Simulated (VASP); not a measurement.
# AlN (P6_3mc) in VASP: a series of runs

The runs below take AlN through single point, relaxation of cell and atoms, with r2SCAN.

All numbers are computed with VASP 6.6.1; they aren't measurements. Logs are shortened: lines on timing, memory, paths and dates and some standing lists are left out, and cuts for length are marked.

**What was measured.**

“Self-assembly of well-separated AlN nanowires directly on sputtered metallic TiN films”, 2019, arxiv:1910.07391 quotes, for a bulk crystal of AlN at 10 K: band gap 6.034 eV (an exciton energy, a little under the gap).

The results are compared with them further down.

## (1) The cell of the first run

It takes space group P6_3mc (No. 186, hexagonal). Conventional cell: a = 3.107 Å, b = 3.107 Å, c = 4.979 Å, α = 90.00°, β = 90.00°, γ = 120.00°. Al (site symmetry 3m) has 4 N at 1.89 to 1.90 Å within 2.5 Å. Within 2.5 Å of N (site symmetry 3m) lie 4 Al at 1.89 to 1.90 Å.

## (2) Single point, r2SCAN

The input, POSCAR:

```
AlN
1.0
    3.1066953070      0.0000000000      0.0000000000
   -1.5533476535      2.6904770577      0.0000000000
    0.0000000000      0.0000000000      4.9785176069
Al N
2 2
Direct
    0.3333333333      0.6666666667     -0.0008019773
    0.6666666667      0.3333333333      0.4991980227
    0.3333333333      0.6666666667      0.3808019773
    0.6666666667      0.3333333333      0.8808019773
```

The input, INCAR.step1:

```
SYSTEM = AlN
PREC = Accurate
ENCUT = 520
ISMEAR = 0
SIGMA = 0.01
LREAL = .FALSE.
LASPH = .TRUE.
NELM = 60
NBANDS = 16
GGA = PE
ALGO = Normal
EDIFF = 1E-4
LWAVE = .TRUE.
LCHARG = .FALSE.
```

The input, INCAR.step2:

```
SYSTEM = AlN
PREC = Accurate
ENCUT = 520
EDIFF = 1E-6
ISMEAR = 0
SIGMA = 0.01
LREAL = .FALSE.
LASPH = .TRUE.
NELM = 60
ALGO = Normal
ISIF = 2
LWAVE = .FALSE.
LCHARG = .TRUE.
METAGGA = R2SCAN
LMIXTAU = .TRUE.
LELF = .TRUE.
LVHAR = .TRUE.
NBANDS = 16
ISTART = 1
```

The input, KPOINTS:

```
Automatic mesh
0
G
  8 8 6
  0 0 0
```

Potentials or basis: VASP PAW PBE potentials, release 64 (Al, N).

Command:

```bash
> cat potpaw_PBE.64/Al/POTCAR potpaw_PBE.64/N/POTCAR > POTCAR
> cp INCAR.step1 INCAR
> mpirun -np 1 vasp_std > vasp.out
> cp INCAR.step2 INCAR
> mpirun -np 1 vasp_std > vasp.out
```

OUTCAR:

```text
SYSTEM = AlN
   PREC = Accurate
   ENCUT = 520
   EDIFF = 1E-6
   ISMEAR = 0
   LREAL = .FALSE.
   LASPH = .TRUE.
   NELM = 60
   ISIF = 2
   METAGGA = R2SCAN
   ISTART = 1

 ion  position               nearest neighbor table
   1  0.333  0.667  0.999-   4 1.89   4 1.89   4 1.89   3 1.90   2 3.07   2 3.07   2 3.07   2 3.07
                             2 3.07   2 3.07
   2  0.667  0.333  0.499-   3 1.89   3 1.89   3 1.89   4 1.90   1 3.07   1 3.07   1 3.07   1 3.07
                             1 3.07   1 3.07
   3  0.333  0.667  0.381-   2 1.89   2 1.89   2 1.89   1 1.90
   4  0.667  0.333  0.881-   1 1.89   1 1.89   1 1.89   2 1.90

  LATTYP: Found a hexagonal cell.
 ALAT       =     3.1066953070
 C/A-ratio  =     1.6025123531

  Lattice vectors:

 A1 = (   3.1066953070,   0.0000000000,   0.0000000000)
 A2 = (  -1.5533476535,   2.6904770577,   0.0000000000)
 A3 = (   0.0000000000,   0.0000000000,   4.9785176069)

Analysis of symmetry for initial positions (statically):
=====================================================================
 Subroutine PRICEL returns:
 Original cell was already a primitive cell.

 Routine SETGRP: Setting up the symmetry group for a
 hexagonal supercell.

 Subroutine GETGRP returns: Found 12 space group operations
 (whereof  6 operations were pure point group operations)
 out of a pool of 24 trial point group operations.

The static configuration has the point symmetry C_3v.
 The point group associated with its full space group is C_6v.

Analysis of symmetry for dynamics (positions and initial velocities):
=====================================================================
 Subroutine PRICEL returns:
 Original cell was already a primitive cell.

 Routine SETGRP: Setting up the symmetry group for a
 hexagonal supercell.

 Subroutine GETGRP returns: Found 12 space group operations
 (whereof  6 operations were pure point group operations)
 out of a pool of 24 trial point group operations.

The dynamic configuration has the point symmetry C_3v.
 The point group associated with its full space group is C_6v.

 Subroutine INISYM returns: Found 12 space group operations
 (whereof  6 operations are pure point group operations),
 and found     1 'primitive' translations

----------------------------------------------------------------------------------------

                                     Primitive cell

  volume of cell :      41.6129

  direct lattice vectors                    reciprocal lattice vectors
     3.106695307  0.000000000  0.000000000     0.321885445  0.185840648  0.000000000
    -1.553347653  2.690477058  0.000000000     0.000000000  0.371681296  0.000000000
     0.000000000  0.000000000  4.978517607     0.000000000  0.000000000  0.200863004

  length of vectors
     3.106695307  3.106695307  4.978517607     0.371681296  0.371681296  0.200863004

  position of ions in fractional coordinates (direct lattice)
     0.333333333  0.666666667  0.999198023
     0.666666667  0.333333333  0.499198023
     0.333333333  0.666666667  0.380801977
     0.666666667  0.333333333  0.880801977

  ion indices of the primitive-cell ions
   primitive index   ion index
                 1           1
                 2           2
                 3           3
                 4           4

----------------------------------------------------------------------------------------

 KPOINTS: Automatic mesh

Automatic generation of k-mesh.
 Grid dimensions read from file:
 generate k-points for:    8    8    6

 Generating k-lattice:

  Cartesian coordinates                     Fractional coordinates (reciprocal lattice)
     0.040235681  0.023230081  0.000000000     0.125000000 -0.000000000  0.000000000
     0.000000000  0.046460162  0.000000000     0.000000000  0.125000000  0.000000000
     0.000000000  0.000000000  0.033477167     0.000000000  0.000000000  0.166666667

  Length of vectors
     0.046460162  0.046460162  0.033477167

  Shift w.r.t. Gamma in fractional coordinates (k-lattice)
     0.000000000  0.000000000  0.000000000

 Subroutine IBZKPT returns following result:
 ===========================================

 Found     40 irreducible k-points:

 Following reciprocal coordinates:
            Coordinates               Weight
  0.000000  0.000000  0.000000      1.000000
  0.125000 -0.000000  0.000000      6.000000
  0.250000 -0.000000  0.000000      6.000000
  0.375000 -0.000000  0.000000      6.000000
  0.500000 -0.000000  0.000000      3.000000
  0.125000  0.125000  0.000000      6.000000
[... 16 lines left out ...]
  0.250000 -0.000000  0.333333     12.000000
  0.375000 -0.000000  0.333333     12.000000
 [... further k-points ...]
   k-points           NKPTS =     40   k-points in BZ     NKDIM =     40   number of bands    NBANDS=     16
   number of dos      NEDOS =    301   number of ions     NIONS =      4
   total plane-waves  NPLWV =  23040
   dimension x,y,z NGX =    24 NGY =   24 NGZ =   40
   dimension x,y,z NGXF=    48 NGYF=   48 NGZF=   80
   ions per type =               2   2
   NGX,Y,Z   is equivalent  to a cutoff of  12.84, 12.84, 13.36 a.u.
   NGXF,Y,Z  is equivalent  to a cutoff of  25.69, 25.69, 26.71 a.u.
 SYSTEM =  AlN
   PREC   = accura    normal or accurate (medium, high low for compatibility)
   ISTART =      1    job   : 0-new  1-cont  2-samecut
   ICHARG =      0    charge: 1-file 2-atom 10-const
   ISPIN  =      1    spin polarized calculation?
   LNONCOLLINEAR =      F non collinear calculations
   LSORBIT =      F    spin-orbit coupling
   LASPH  =      T    aspherical Exc in radial PAW
   ENCUT  =  520.0 eV  38.22 Ry    6.18 a.u.   5.78  5.78  9.26*2*pi/ulx,y,z
   NELM   =     60;   NELMIN=  2; NELMDL=  0     # of ELM steps
   EDIFF  = 0.1E-05   stopping-criterion for ELM
   LREAL  =      F    real-space projection
[... 7 lines left out ...]
   TEBEG  =    0.0;   TEEND  =   0.0 temperature during run
   PSTRESS=    0.0 pullay stress
   NELECT =      16.0000    total number of electrons
   NUPDOWN=      -1.0000    fix difference up-down
   EMIN   =  10.00;   EMAX   =-10.00  energy-range for DOS
   EFERMI =   0.00;   METHOD = LEGACY
   ISMEAR =     0;   SIGMA  =   0.01  broadening in eV -4-tet -1-fermi 0-gaus
   EFERMI_NEDOS =   21; number of points for ismear=-14 and -15
   IALGO  =     38    algorithm
   IMIX   =      4    mixing-type and parameters
     AMIX     =   0.40;   BMIX     =  1.00
     AMIX_MAG =   1.60;   BMIX_MAG =  1.00
  volume/ion in A,a.u.               =      10.40        70.20
  Fermi-wavevector in a.u.,A,eV,Ry     =   1.190434  2.249595 19.281281  1.417134
  Thomas-Fermi vector in A             =   2.326519
   LORBIT       =      0    0 simple, 1 ext, 2 COOP (PROOUT), +10 PAW based schemes
   METAGGA = R2SCAN    functional components
   LHFCALC =     F    Hartree Fock is set to
   AEXX    =    0.0000 exact exchange contribution
   IVDW    =     0    specifies the selected vdW correction
   LEPSILON=     F    determine dielectric tensor
   LRPA    =     F    only Hartree local field effects (RPA)
 non-spin polarized calculation
 Gauss-broadening in eV      SIGMA  =   0.01
  energy-cutoff  :      520.00
  volume of cell :       41.61
 maximum number of plane-waves:      1132
 NGX is ok and might be reduce to    24

 number of electron      15.9999996 magnetization

 Free energy of the ion-electron system (eV)
  ---------------------------------------------------
  ext. energy  EPLUGINS =         0.00000000
  ---------------------------------------------------
  free energy    TOTEN  =       -38.45640287 eV

  energy without entropy =      -38.45640287  energy(sigma->0) =      -38.45640287

 E-fermi :   6.0396     XC(G=0): -11.4167

 val. band max:        5.9178719705   @ k =   0.0000   0.0000   0.0000
 cond. band min:      10.8384276546   @ k =   0.0000   0.0000   0.0000
 fundamental gap:      4.9205556842
 Fermi energy:         6.0396309620

 k-point     1 :       0.0000    0.0000    0.0000
  band No.  band energies     occupation
      1     -10.0625      2.00000
      2      -7.9406      2.00000
      3      -0.1514      2.00000
      4       5.0336      2.00000
      5       5.0336      2.00000
      6       5.6944      2.00000
[... 8 lines left out ...]
     15      20.0419      0.00000
     16      20.0419      0.00000

 k-point     2 :       0.1250   -0.0000    0.0000
  band No.  band energies     occupation
      1      -9.8636      2.00000
      2      -7.8312      2.00000
      3       0.0897      2.00000
      4       4.1676      2.00000
      5       4.7865      2.00000
      6       4.8812      2.00000
[... 8 lines left out ...]
     15      19.7292      0.00000
     16      19.9208      0.00000

 k-point     3 :       0.2500   -0.0000    0.0000
  band No.  band energies     occupation
      1      -9.3115      2.00000
      2      -7.5747      2.00000
      3       0.7810      2.00000
      4       2.4284      2.00000
      5       3.4306      2.00000
      6       4.3125      2.00000
[... 8 lines left out ...]
     15      19.0726      0.00000
     16      20.1971      0.00000

 k-point     4 :       0.3750   -0.0000    0.0000
  band No.  band energies     occupation
      1      -8.5736      2.00000
      2      -7.3904      2.00000
      3       0.9631      2.00000
      4       1.7869      2.00000
      5       2.2016      2.00000
      6       3.9252      2.00000
[... 8 lines left out ...]
     15      19.1985      0.00000
     16      21.9478      0.00000

 k-point     5 :       0.5000   -0.0000    0.0000
  band No.  band energies     occupation
      1      -8.1147      2.00000
      2      -7.4258      2.00000
      3       0.4026      2.00000
      4       1.6972      2.00000
      5       2.5299      2.00000
      6       3.7808      2.00000
[... 8 lines left out ...]
     15      19.7796      0.00000
     16      22.2310      0.00000

 k-point     6 :       0.1250    0.1250    0.0000
  band No.  band energies     occupation
      1      -9.4870      2.00000
      2      -7.6469      2.00000
      3       0.5568      2.00000
      4       3.2316      2.00000
      5       3.3966      2.00000
      6       4.6526      2.00000
[... 8 lines left out ...]
     15      19.5737      0.00000
     16      20.0853      0.00000
[... 267 lines left out ...]
 k-point    21 :       0.0000    0.0000    0.3333
  band No.  band energies     occupation
      1      -9.6455      2.00000
      2      -8.6206      2.00000
      3       1.1994      2.00000
      4       4.0146      2.00000
      5       5.1916      2.00000
      6       5.1916      2.00000
[... 8 lines left out ...]
     15      18.8720      0.00000
     16      18.8720      0.00000

 k-point    22 :       0.1250   -0.0000    0.3333
  band No.  band energies     occupation
      1      -9.4587      2.00000
      2      -8.4733      2.00000
      3       1.3008      2.00000
      4       3.6507      2.00000
      5       4.5145      2.00000
      6       4.9874      2.00000
[... 8 lines left out ...]
     15      19.1958      0.00000
     16      19.2786      0.00000

 k-point    23 :       0.2500   -0.0000    0.3333
  band No.  band energies     occupation
      1      -8.9484      2.00000
      2      -8.0960      2.00000
      3       1.3048      2.00000
      4       2.4280      2.00000
      5       3.4890      2.00000
      6       4.5726      2.00000
[... 8 lines left out ...]
     15      19.2162      0.00000
     16      20.1647      0.00000

 k-point    24 :       0.3750   -0.0000    0.3333
  band No.  band energies     occupation
      1      -8.2971      2.00000
      2      -7.7049      2.00000
      3       0.5739      2.00000
      4       1.2162      2.00000
      5       3.4628      2.00000
      6       4.2196      2.00000
[... 8 lines left out ...]
     15      19.2257      0.00000
     16      21.1539      0.00000

 [... further k-points ...]
[... 5 lines left out ...]
  --------------------------------------------------------------------------------------
  -------------------------------------------------------------------------------------
  Total       -0.1024437     -0.1024437     -0.0964987      0.0000000      0.0000000      0.0000000
  in kB       -3.9442825     -3.9442825     -3.7153883      0.0000000      0.0000000      0.0000000
  external PRESSURE =      -3.8679844 kB  Pullay stress =       0.0000000 kB

 VOLUME and BASIS-vectors are now :
 -----------------------------------------------------------------------------
  energy-cutoff  :      520.00
  volume of cell :       41.61
      direct lattice vectors                 reciprocal lattice vectors
     3.106695307  0.000000000  0.000000000     0.321885445  0.185840648  0.000000000
    -1.553347653  2.690477058  0.000000000     0.000000000  0.371681296  0.000000000
     0.000000000  0.000000000  4.978517607     0.000000000  0.000000000  0.200863004

 POSITION                                       TOTAL-FORCE (eV/Angst)
 -----------------------------------------------------------------------------------
     -0.00000      1.79365      4.97452         0.000000     -0.000000     -0.002645
      1.55335      0.89683      2.48527        -0.000000      0.000000     -0.002645
     -0.00000      1.79365      1.89583         0.000000      0.000000      0.002645
      1.55335      0.89683      4.38509         0.000000      0.000000      0.002645
 -----------------------------------------------------------------------------------
    total drift:                               -0.000000     -0.000000     -0.025643

  FREE ENERGIE OF THE ION-ELECTRON SYSTEM (eV)
  ---------------------------------------------------
  free  energy   TOTEN  =       -38.4564028710 eV

  energy  without entropy=      -38.4564028710  energy(sigma->0) =      -38.45640287
```

Run time: 89 s. Hardware: 1 thread of Intel Xeon Platinum 8259CL at 2.50GHz (Skylake/Cascade Lake), shared host; peak memory 0.17 GiB.

What came out:

```
Free energy            : -38.4564 eV
Pressure               : -0.4 GPa
Band gap on the k mesh : 4.92 eV
```

Forces on the atoms (eV/Å):
```
Al   0.000  0.000 -0.003
Al   0.000  0.000 -0.003
N    0.000  0.000  0.003
N    0.000  0.000  0.003
```

Caveat: the PAW data sets were made with another functional, which shifts forces and pressure a little.

## (3) Single point, r2SCAN

POSCAR is that of step 2.

The input, INCAR.step1:

```
SYSTEM = AlN
ALGO = Normal
EDIFF = 1E-4
ENCUT = 520
GGA = PE
ISMEAR = -1
LASPH = .True.
LCHARG = .False.
LREAL = .False.
LWAVE = .True.
NBANDS = 16
NELM = 100
PREC = Accurate
SIGMA = 0.1
```

The input, INCAR.step2:

```
SYSTEM = AlN
ALGO = Normal
EDIFF = 1E-6
ENCUT = 520
ISIF = 2
ISMEAR = -1
ISTART = 1
LASPH = .True.
LCHARG = .False.
LMIXTAU = .True.
LREAL = .False.
LWAVE = .False.
METAGGA = R2SCAN
NBANDS = 16
NELM = 100
PREC = Accurate
SIGMA = 0.1
```

The input, KPOINTS:

```
k-points
0
Gamma
  14 14 8
  0 0 0
```

Potentials or basis: VASP PAW PBE potentials, release 64 (Al, N).

Command:

```bash
> cat potpaw_PBE.64/Al/POTCAR potpaw_PBE.64/N/POTCAR > POTCAR
> cp INCAR.step1 INCAR
> mpirun -np 1 vasp_std > vasp.out
> cp INCAR.step2 INCAR
> mpirun -np 1 vasp_std > vasp.out
```

Run time: 4 min. Hardware: 1 thread of Intel Xeon Platinum 8259CL at 2.50GHz (Skylake/Cascade Lake), shared host; peak memory 0.2 GiB.

Results (log left out):

```
Free energy            : -38.4565 eV
Pressure               : -0.4 GPa
Band gap on the k mesh : 4.92 eV
```

Forces on the atoms (eV/Å):
```
Al   0.000  0.000 -0.003
Al   0.000  0.000 -0.003
N    0.000  0.000  0.003
N    0.000  0.000  0.003
```

Levels at points of the mesh, in eV from the valence-band top:
| k point | band 6 | band 7 | band 8 | band 9 | band 10 | band 11 |
| --- | --- | --- | --- | --- | --- | --- |
| (0.00, 0.00, 0.00) | -0.22 | -0.22 | 0.00 | 4.92 | 7.54 | 11.62 |
| (0.50, 0.00, 0.00) | -2.14 | -1.77 | -0.71 | 6.45 | 6.56 | 9.05 |
| (0.00, 0.00, 0.50) | -0.56 | -0.56 | -0.56 | 7.26 | 7.26 | 11.32 |
| (0.50, 0.00, 0.50) | -1.50 | -1.39 | -1.39 | 6.00 | 6.00 | 10.15 |

Caveat: the PAW data sets were made with another functional, which shifts forces and pressure a little. A k mesh can miss the band edges.

(Part 1 of 2 ends here.)
